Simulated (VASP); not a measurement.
ZrMo59S119 (a cell with a defect): single point with PBE

System: ZrMo59S119 (a cell with a defect).

```xyz
179
Lattice="15.6116 0.0000 0.0000 0.0000 16.2241 0.0000 0.0000 0.0000 12.0827" Properties=species:S:1:pos:R:3 pbc="T T T"
Mo   -0.0108    3.5944    3.0327
Mo    1.5646    0.8783    3.0328
Mo   -0.0016    1.8008    9.0738
Mo    1.5556    4.5037    9.0741
Mo   -0.0069    9.0094    3.0328
Mo    1.5195    6.2830    3.0308
Mo   -0.0047    7.2092    9.0741
Mo    1.5605    9.9124    9.0738
Mo    0.0344   14.4145    3.0336
Mo    1.5845   11.6987    3.0322
Mo    0.0020   12.6171    9.0734
Mo    1.5624   15.3189    9.0736
Mo    3.0871    3.5629    3.0328
Mo    4.6735    0.8967    3.0318
Mo    3.1198    1.7990    9.0741
Mo    4.6789    4.5027    9.0740
Mo    3.0527    9.0011    3.0209
Mo    4.6286    6.2011    3.0218
Mo    3.1173    7.2061    9.0741
Mo    4.6858    9.9103    9.0725
Mo    3.1501   14.4124    3.0319
Mo    4.7502   11.6767    3.0166
Mo    3.1262   12.6147    9.0727
Mo    4.6844   15.3199    9.0738
Mo    6.2142    3.5644    3.0327
Mo    7.8167    0.9222    3.0319
Mo    6.2428    1.8022    9.0738
Mo    7.8020    4.5063    9.0732
Mo    5.9315    8.8125    2.9576
Mo    7.7516    6.2594    3.0252
Mo    6.2412    7.2077    9.0722
Mo    7.8060    9.9142    9.0726
Mo    6.2247   14.4781    3.0214
Mo    7.8306   12.0822    2.9591
Mo    6.2492   12.6165    9.0727
Mo    7.8077   15.3257    9.0738
Mo    9.3718    3.5900    3.0334
Mo   10.9634    0.9349    3.0326
Mo    9.3659    1.8065    9.0738
Mo   10.9241    4.5093    9.0734
Mo   10.9128    6.2556    3.0269
Mo    9.3618    7.2107    9.0734
Mo   10.9268    9.9184    9.0733
Mo    9.4525   14.5079    3.0222
Mo   10.9606   11.7839    3.0247
Mo    9.3696   12.6214    9.0722
Mo   10.9305   15.3267    9.0740
Mo   12.5008    3.6027    3.0333
Mo   14.0756    0.9033    3.0331
Mo   12.4887    1.8057    9.0738
Mo   14.0463    4.5076    9.0736
Mo   12.5291    9.0537    3.0269
Mo   14.0294    6.3131    3.0319
Mo   12.4848    7.2126    9.0730
Mo   14.0487    9.9154    9.0736
Mo   12.5394   14.4624    3.0330
Mo   14.0942   11.7274    3.0331
Mo   12.4916   12.6210    9.0732
Mo   14.0517   15.3229    9.0736
S    -0.0051    3.6036    7.5030
S     1.5596    0.8976    7.5031
S     0.0124    1.7954    4.6079
S     1.5363    4.4861    4.6079
S    -0.0054    3.6035   10.6444
S     1.5592    0.8974   10.6443
S     0.0120    1.7953    1.4575
S     1.5356    4.4841    1.4571
S    -0.0025    9.0121    7.5032
S     1.5547    6.3060    7.5024
S    -0.0266    7.2030    4.6074
S     1.5371    9.9039    4.6156
S    -0.0024    9.0124   10.6442
S     1.5551    6.3064   10.6448
S    -0.0279    7.2034    1.4574
S     1.5288    9.9076    1.4474
S     0.0015   14.4194    7.5028
S     1.5644   11.7149    7.5023
S     0.0420   12.6169    4.6091
S     1.5883   15.3014    4.6086
S     0.0015   14.4192   10.6439
S     1.5645   11.7151   10.6441
S     0.0409   12.6176    1.4570
S     1.5867   15.3020    1.4570
S     3.1165    3.6016    7.5037
S     4.6825    0.8994    7.5034
S     3.1072    1.7757    4.6118
S     4.6396    4.4327    4.6178
S     3.1165    3.6017   10.6438
S     4.6826    0.8993   10.6439
S     3.1056    1.7752    1.4536
S     4.6377    4.4219    1.4464
S     3.1212    9.0088    7.5039
S     4.6773    6.3051    7.5031
S     3.0774    7.1714    4.5925
S     4.6159    9.8614    4.6249
S     3.1213    9.0091   10.6430
S     4.6778    6.3057   10.6435
S     3.0723    7.1653    1.4674
S     4.6059    9.8818    1.3926
S     3.1250   14.4170    7.5021
S     4.6898   11.7127    7.5008
S     3.1807   12.5847    4.5815
S     4.6814   15.3383    4.6165
S     3.1249   14.4167   10.6443
S     4.6891   11.7129   10.6421
S     3.1670   12.5924    1.4758
S     4.6739   15.3439    1.4458
S     6.2409    3.6047    7.5021
S     7.8056    0.9049    7.5022
S     6.2387    1.7850    4.6103
S     7.7849    4.4660    4.5940
S     6.2410    3.6047   10.6444
S     7.8056    0.9042   10.6446
S     6.2382    1.7856    1.4544
S     7.7849    4.4550    1.4680
S     6.2481    9.0114    7.4963
S     7.8015    6.3083    7.5005
S     6.1725    7.0973    4.6136
S     6.2478    9.0110   10.6477
S     7.7999    6.3085   10.6432
S     6.1790    7.0565    1.4103
S     7.6015   10.0298    3.6449
S     6.2481   14.4216    7.5037
S     7.8100   11.7146    7.4964
S     6.2609   12.6952    4.6241
S     7.8315   15.3572    4.5923
S     6.2481   14.4215   10.6433
S     7.8104   11.7149   10.6478
S     6.2375   12.6920    1.3935
S     7.8333   15.3657    1.4669
S     9.3640    3.6089    7.5014
S    10.9279    0.9060    7.5035
S     9.3823    1.8079    4.6097
S    10.9342    4.4827    4.6100
S     9.3643    3.6090   10.6453
S    10.9279    0.9061   10.6440
S     9.3836    1.8087    1.4563
S    10.9368    4.4765    1.4557
S     9.3638    9.0155    7.4989
S    10.9235    6.3116    7.5017
S     9.3339    7.1307    4.6398
S    10.9849    9.9814    4.6398
S     9.3629    9.0161   10.6467
S    10.9244    6.3114   10.6446
S     9.3344    7.0778    1.3811
S    11.0312   10.0067    1.3825
S     9.3693   14.4267    7.5030
S    10.9300   11.7209    7.5008
S     9.4435   12.7263    4.6141
S    10.9939   15.3827    4.6173
S     9.3690   14.4259   10.6436
S    10.9291   11.7221   10.6429
S     9.4809   12.7409    1.4121
S    11.0016   15.3893    1.4463
S    12.4859    3.6083    7.5023
S    14.0493    0.9016    7.5030
S    12.5221    1.8158    4.6094
S    14.0471    4.5133    4.6063
S    12.4858    3.6083   10.6449
S    14.0494    0.9015   10.6443
S    12.5233    1.8163    1.4568
S    14.0472    4.5125    1.4591
S    12.4867    9.0156    7.5019
S    14.0446    6.3104    7.5018
S    12.4595    7.2257    4.5835
S    14.0716    9.9282    4.6113
S    12.4872    9.0148   10.6443
S    14.0441    6.3104   10.6451
S    12.4619    7.2239    1.4779
S    14.0769    9.9294    1.4533
S    12.4907   14.4234    7.5022
S    14.0513   11.7175    7.5019
S    12.5384   12.6539    4.5931
S    14.0966   15.3321    4.6102
S    12.4908   14.4235   10.6445
S    14.0516   11.7175   10.6448
S    12.5482   12.6594    1.4690
S    14.0973   15.3326    1.4560
Zr    9.4939    8.9388    2.9506
```

```json
{
 "Program": "VASP 6.6.1",
 "Task": "single point",
 "Functional": "PBE",
 "Potentials or basis": "VASP PAW PBE potentials, release 64 (Mo_sv, S, Zr_sv)",
 "Cutoff": "400 eV",
 "k mesh": "1 × 1 × 1",
 "Occupations": "fermi-dirac, width 0.01 eV",
 "Spin": "no spin polarisation",
 "Dipole correction": "no",
 "Charge": "2",
 "Further INCAR settings": "LREAL = Auto; ALGO = Normal; EDIFF = 1e-06; NBANDS = 871; NELECT = 1550.0"
}
```

* Largest force: 2.602 eV/Å

Levels at points of the mesh, in eV from the Fermi level:
```tsv
k point	band 772	band 773	band 774	band 775	band 776	band 777	band 778	band 779
(0.00, 0.00, 0.00)	-0.53	-0.41	-0.34	-0.18	0.18	0.34	0.78	0.88
```

It took 4.1 min on 1 × NVIDIA H100 80GB with 1 thread of AMD EPYC 7R13 Processor (Zen 3), with other jobs on the host, peak memory 2.4 GiB.

Caveat: the k points lie up to 0.52 Å⁻¹ apart; the cell carries a net charge on a neutralising background, which shifts energy and pressure; the cell is charged against a uniform background, so pressure and absolute levels hang on convention.
